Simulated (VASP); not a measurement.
# B (P6/mmm) in VASP: single point with PBE

Aim: the single point of B with PBE.

Everything below comes from runs of VASP 6.6.1. Logs are shortened: lines on timing, memory, paths and dates and some standing lists are left out, and cuts for length are marked.

## 1. The cell of the first run

The structure is hexagonal, space group P6/mmm (No. 191). The conventional cell has a = 1.852 Å, b = 1.852 Å, c = 5.580 Å, α = 90.00°, β = 90.00°, γ = 120.00°. Within 2.4 Å of B (site symmetry 6mm) lie 7 B at 1.80 to 1.85 Å.

This isn't the form of B at room conditions, which is rhombohedral.

## 2. Single point, PBE

File POSCAR:

```
B
1.0
    1.8518525964      0.0000000000      0.0000000000
   -0.9259262982      1.6037513926      0.0000000000
    0.0000000000      0.0000000000      5.5795429703
B
2
Direct
    0.0000000000      0.0000000000      0.3388445701
    0.0000000000      0.0000000000      0.6611554299
```

File INCAR.step1:

```
PREC = Accurate
ENCUT = 420
EDIFF = 1E-6
ISMEAR = 0
SIGMA = 0.1
LREAL = False
LASPH = True
NELM = 120
ALGO = Normal
ISIF = 2
LWAVE = False
LCHARG = True
GGA = PE
NBANDS = 10
GGA_COMPAT = False
NEDOS = 2001
LORBIT = 11
```

File KPOINTS.step1:

```
Automatic mesh
0
Gamma
  36 36 10
```

File INCAR.step2:

```
PREC = Accurate
ENCUT = 420
EDIFF = 1E-6
ISMEAR = -5
SIGMA = 0.1
LREAL = False
LASPH = True
NELM = 120
ALGO = Normal
ISIF = 2
LWAVE = False
LCHARG = False
GGA = PE
LORBIT = 11
NBANDS = 10
NEDOS = 2001
ICHARG = 11
GGA_COMPAT = False
```

File KPOINTS.step2:

```
Automatic mesh
0
Gamma
  54 54 15
```

Potentials or basis: VASP PAW PBE potentials, release 64 (B).

The run is started by

```sh
$ cat potpaw_PBE.64/B/POTCAR > POTCAR
$ cp INCAR.step1 INCAR
$ cp KPOINTS.step1 KPOINTS
$ mpirun -np 1 vasp_std > vasp.out
$ cp INCAR.step2 INCAR
$ cp KPOINTS.step2 KPOINTS
$ mpirun -np 1 vasp_std > vasp.out
```

OUTCAR:

```text
PREC = Accurate
   ENCUT = 420
   EDIFF = 1E-6
   ISMEAR = -5
   LREAL = False
   LASPH = True
   NELM = 120
   ISIF = 2
   GGA = PE
   LORBIT = 11
   ICHARG = 11

 ion  position               nearest neighbor table
   1  0.000  0.000  0.339-   2 1.80
   2  0.000  0.000  0.661-   1 1.80

  LATTYP: Found a hexagonal cell.
 ALAT       =     1.8518525964
 C/A-ratio  =     3.0129519926

  Lattice vectors:

 A1 = (   1.8518525964,   0.0000000000,   0.0000000000)
 A2 = (  -0.9259262982,   1.6037513926,   0.0000000000)
 A3 = (   0.0000000000,   0.0000000000,   5.5795429703)

Analysis of symmetry for initial positions (statically):
=====================================================================
 Subroutine PRICEL returns:
 Original cell was already a primitive cell.

 Routine SETGRP: Setting up the symmetry group for a
 hexagonal supercell.

 Subroutine GETGRP returns: Found 24 space group operations
 (whereof 24 operations were pure point group operations)
 out of a pool of 24 trial point group operations.

The static configuration has the point symmetry D_6h.

Analysis of symmetry for dynamics (positions and initial velocities):
=====================================================================
 Subroutine PRICEL returns:
 Original cell was already a primitive cell.

 Routine SETGRP: Setting up the symmetry group for a
 hexagonal supercell.

 Subroutine GETGRP returns: Found 24 space group operations
 (whereof 24 operations were pure point group operations)
 out of a pool of 24 trial point group operations.

The dynamic configuration has the point symmetry D_6h.

 Subroutine INISYM returns: Found 24 space group operations
 (whereof 24 operations are pure point group operations),
 and found     1 'primitive' translations

----------------------------------------------------------------------------------------

                                     Primitive cell

  volume of cell :      16.5707

  direct lattice vectors                    reciprocal lattice vectors
     1.851852596  0.000000000  0.000000000     0.539999783  0.311769020  0.000000000
    -0.925926298  1.603751393  0.000000000     0.000000000  0.623538040  0.000000000
     0.000000000  0.000000000  5.579542970     0.000000000  0.000000000  0.179226149

  length of vectors
     1.851852596  1.851852596  5.579542970     0.623538040  0.623538040  0.179226149

  position of ions in fractional coordinates (direct lattice)
     0.000000000  0.000000000  0.338844570
     0.000000000  0.000000000  0.661155430

  ion indices of the primitive-cell ions
   primitive index   ion index
                 1           1
                 2           2

----------------------------------------------------------------------------------------

 KPOINTS: Automatic mesh

Automatic generation of k-mesh.
 Grid dimensions read from file:
 generate k-points for:   54   54   15

 Generating k-lattice:

  Cartesian coordinates                     Fractional coordinates (reciprocal lattice)
     0.009999996  0.005773500  0.000000000     0.018518519  0.000000000  0.000000000
     0.000000000  0.011547001  0.000000000     0.000000000  0.018518519  0.000000000
     0.000000000  0.000000000  0.011948410     0.000000000  0.000000000  0.066666667

  Length of vectors
     0.011547001  0.011547001  0.011948410

  Shift w.r.t. Gamma in fractional coordinates (k-lattice)
     0.000000000  0.000000000  0.000000000

 TETIRR: Found  42636 inequivalent tetrahedra from   262440

 Subroutine IBZKPT returns following result:
 ===========================================

 Found   2168 irreducible k-points:

 Following reciprocal coordinates:
            Coordinates               Weight
  0.000000  0.000000  0.000000      1.000000
  0.018519  0.000000  0.000000      6.000000
  0.037037  0.000000  0.000000      6.000000
  0.055556 -0.000000  0.000000      6.000000
  0.074074  0.000000  0.000000      6.000000
  0.092593 -0.000000  0.000000      6.000000
[... 16 lines left out ...]
  0.407407 -0.000000  0.000000      6.000000
  0.425926 -0.000000  0.000000      6.000000
 [... further k-points ...]
   k-points           NKPTS =   2168   k-points in BZ     NKDIM =   2168   number of bands    NBANDS=     10
   number of dos      NEDOS =   2001   number of ions     NIONS =      2
   total plane-waves  NPLWV =   5760
   dimension x,y,z NGX =    12 NGY =   12 NGZ =   40
   dimension x,y,z NGXF=    24 NGYF=   24 NGZF=   80
   ions per type =               2
   NGX,Y,Z   is equivalent  to a cutoff of  10.77, 10.77, 11.92 a.u.
   NGXF,Y,Z  is equivalent  to a cutoff of  21.55, 21.55, 23.84 a.u.
 SYSTEM =  unknown system
   PREC   = accura    normal or accurate (medium, high low for compatibility)
   ISTART =      0    job   : 0-new  1-cont  2-samecut
   ICHARG =     11    charge: 1-file 2-atom 10-const
   ISPIN  =      1    spin polarized calculation?
   LNONCOLLINEAR =      F non collinear calculations
   LSORBIT =      F    spin-orbit coupling
   LASPH  =      T    aspherical Exc in radial PAW
   ENCUT  =  420.0 eV  30.87 Ry    5.56 a.u.   3.09  3.09  9.32*2*pi/ulx,y,z
   NELM   =    120;   NELMIN=  2; NELMDL=  0     # of ELM steps
   EDIFF  = 0.1E-05   stopping-criterion for ELM
   LREAL  =      F    real-space projection
   EDIFFG = 0.1E-04   stopping-criterion for IOM
   NSW    =      0    number of steps for IOM
   IBRION =     -1    ionic relax: 0-MD 1-quasi-New 2-CG
   NFREE  =      0    steps in history (QN), initial steepest desc. (CG)
   ISIF   =      2    stress and relaxation
   ISYM   =      2    0-nonsym 1-usesym 2-fastsym
   POTIM  = 0.5000    time-step for ionic-motion
   TEBEG  =    0.0;   TEEND  =   0.0 temperature during run
   PSTRESS=    0.0 pullay stress
   NELECT =       6.0000    total number of electrons
   NUPDOWN=      -1.0000    fix difference up-down
   EMIN   =  10.00;   EMAX   =-10.00  energy-range for DOS
   EFERMI =   0.00;   METHOD = LEGACY
   ISMEAR =    -5;   SIGMA  =   0.10  broadening in eV -4-tet -1-fermi 0-gaus
   EFERMI_NEDOS =   21; number of points for ismear=-14 and -15
   IALGO  =     38    algorithm
   IMIX   =      4    mixing-type and parameters
     AMIX     =   0.40;   BMIX     =  1.00
     AMIX_MAG =   1.60;   BMIX_MAG =  1.00
  volume/ion in A,a.u.               =       8.29        55.91
  Fermi-wavevector in a.u.,A,eV,Ry     =   1.166840  2.205007 18.524536  1.361515
  Thomas-Fermi vector in A             =   2.303348
   LORBIT       =     11    0 simple, 1 ext, 2 COOP (PROOUT), +10 PAW based schemes
   GGA     = PE    functional components
   LHFCALC =     F    Hartree Fock is set to
   AEXX    =    0.0000 exact exchange contribution
   IVDW    =     0    specifies the selected vdW correction
   LEPSILON=     F    determine dielectric tensor
   LRPA    =     F    only Hartree local field effects (RPA)
 non-spin polarized calculation
 Fermi weights with tetrahedron method with Bloechl corrections
  energy-cutoff  :      420.00
  volume of cell :       16.57
 maximum number of plane-waves:       340

 number of electron       6.0000000 magnetization

 Free energy of the ion-electron system (eV)
  ---------------------------------------------------
  ext. energy  EPLUGINS =         0.00000000
  ---------------------------------------------------
  free energy    TOTEN  =       -11.67565279 eV

  energy without entropy =      -11.67565279  energy(sigma->0) =      -11.67565279

 E-fermi :   6.1674     XC(G=0): -10.6172

 val. band max:        6.1877959530   @ k =   0.2778   0.2037   0.4000
 cond. band min:       6.1573898648   @ k =   0.0926   0.0370   0.4667
 fundamental gap:     -0.0304060883
 Fermi energy:         6.1674061204

 k-point     1 :       0.0000    0.0000    0.0000
  band No.  band energies     occupation
      1     -11.6438      2.00000
      2      -6.8048      2.00000
      3      -2.3188      2.00000
      4       8.6333      0.00000
      5      11.2797      0.00000
      6      25.3450      0.00000
      7      25.3450      0.00000
      8      27.1514      0.00000
      9      27.1514      0.00000
     10      28.0125      0.00000

 k-point     2 :       0.0185    0.0000    0.0000
  band No.  band energies     occupation
      1     -11.6284      2.00000
      2      -6.7909      2.00000
      3      -2.3002      2.00000
      4       8.6475      0.00000
      5      11.2953      0.00000
      6      25.2643      0.00000
      7      25.3026      0.00000
      8      27.0998      0.00000
      9      27.1143      0.00000
     10      28.0327      0.00000

 k-point     3 :       0.0370    0.0000    0.0000
  band No.  band energies     occupation
      1     -11.5823      2.00000
      2      -6.7492      2.00000
      3      -2.2446      2.00000
      4       8.6899      0.00000
      5      11.3421      0.00000
      6      25.0263      0.00000
      7      25.1778      0.00000
      8      26.9488      0.00000
      9      27.0051      0.00000
     10      28.0886      0.00000

 k-point     4 :       0.0556   -0.0000    0.0000
  band No.  band energies     occupation
      1     -11.5055      2.00000
      2      -6.6798      2.00000
      3      -2.1519      2.00000
      4       8.7605      0.00000
      5      11.4196      0.00000
      6      24.6415      0.00000
      7      24.9772      0.00000
      8      26.7043      0.00000
      9      26.8284      0.00000
     10      28.1728      0.00000

 k-point     5 :       0.0741    0.0000    0.0000
  band No.  band energies     occupation
      1     -11.3980      2.00000
      2      -6.5827      2.00000
      3      -2.0222      2.00000
      4       8.8588      0.00000
      5      11.5271      0.00000
      6      24.1253      0.00000
      7      24.7107      0.00000
      8      26.3690      0.00000
      9      26.5924      0.00000
     10      28.2810      0.00000

 k-point     6 :       0.0926   -0.0000    0.0000
  band No.  band energies     occupation
      1     -11.2599      2.00000
      2      -6.4581      2.00000
      3      -1.8557      2.00000
      4       8.9845      0.00000
      5      11.6634      0.00000
      6      23.4946      0.00000
      7      24.3900      0.00000
      8      25.9436      0.00000
      9      26.3063      0.00000
     10      28.4114      0.00000
[... 183 lines left out ...]
 k-point    21 :       0.3704   -0.0000    0.0000
  band No.  band energies     occupation
      1      -5.6956      2.00000
      2      -1.6019      2.00000
      3       4.3092      2.00000
      4       8.0442      0.00000
      5      10.6347      0.00000
      6      17.3034      0.00000
      7      18.3045      0.00000
      8      18.9200      0.00000
      9      21.2010      0.00000
     10      22.5280      0.00000

 k-point    22 :       0.3889    0.0000    0.0000
  band No.  band energies     occupation
      1      -5.1380      2.00000
      2      -1.1509      2.00000
      3       4.5606      2.00000
      4       7.5570      0.00000
      5      10.1514      0.00000
      6      17.5695      0.00000
      7      18.3799      0.00000
      8      18.7140      0.00000
      9      21.0036      0.00000
     10      21.9957      0.00000

 k-point    23 :       0.4074   -0.0000    0.0000
  band No.  band energies     occupation
      1      -4.5786      2.00000
      2      -0.7124      2.00000
      3       4.4731      2.00000
      4       7.4494      0.00000
      5       9.6332      0.00000
      6      17.9357      0.00000
      7      18.0857      0.00000
      8      18.5386      0.00000
      9      20.8353      0.00000
     10      21.9479      0.00000

 k-point    24 :       0.4259   -0.0000    0.0000
  band No.  band energies     occupation
      1      -4.0319      2.00000
      2      -0.3010      2.00000
      3       4.0797      2.00000
      4       7.6886      0.00000
      5       9.1256      0.00000
      6      17.5176      0.00000
      7      18.3572      0.00000
      8      18.3943      0.00000
      9      20.6968      0.00000
     10      22.3020      0.00000

 [... further k-points ...]

------------------------ aborting loop because EDIFF is reached ----------------------------------------

  FORCE on cell =-STRESS in cart. coord.  units (eV):
  Direction    XX          YY          ZZ          XY          YZ          ZX
  --------------------------------------------------------------------------------------
  -------------------------------------------------------------------------------------
  Total        0.0745475      0.0745475     -0.0721751      0.0000000     -0.0000000      0.0000000
  in kB        7.2077782      7.2077782     -6.9784046      0.0000000     -0.0000000      0.0000000
  external PRESSURE =       2.4790506 kB  Pullay stress =       0.0000000 kB

 VOLUME and BASIS-vectors are now :
 -----------------------------------------------------------------------------
  energy-cutoff  :      420.00
  volume of cell :       16.57
      direct lattice vectors                 reciprocal lattice vectors
     1.851852596  0.000000000  0.000000000     0.539999783  0.311769020  0.000000000
    -0.925926298  1.603751393  0.000000000     0.000000000  0.623538040  0.000000000
     0.000000000  0.000000000  5.579542970     0.000000000  0.000000000  0.179226149

 POSITION                                       TOTAL-FORCE (eV/Angst)
 -----------------------------------------------------------------------------------
      0.00000      0.00000      1.89060         0.000000      0.000000      0.073807
      0.00000      0.00000      3.68895        -0.000000     -0.000000     -0.073807
 -----------------------------------------------------------------------------------
    total drift:                               -0.000000     -0.000000     -0.000000

  FREE ENERGIE OF THE ION-ELECTRON SYSTEM (eV)
  ---------------------------------------------------
  free  energy   TOTEN  =       -11.6756527939 eV

  energy  without entropy=      -11.6756527939  energy(sigma->0) =      -11.67565279

 total charge

# of ion       s       p       d       tot
------------------------------------------
    1        0.666   1.254   0.000   1.919
    2        0.666   1.254   0.000   1.919
--------------------------------------------------
tot          1.332   2.507   0.000   3.839
```

Run time: 3 min. Hardware: 1 thread of AMD EPYC (Zen 4), shared host; peak memory 0.35 GiB.

Results:

```yaml
Valence_electrons_inside_the_program's_atomic_spheres: B 1.92
```

Caveat: this functional lacks dispersion, which binds layers or chains, so the pressure and a relaxed spacing across them are unreliable.
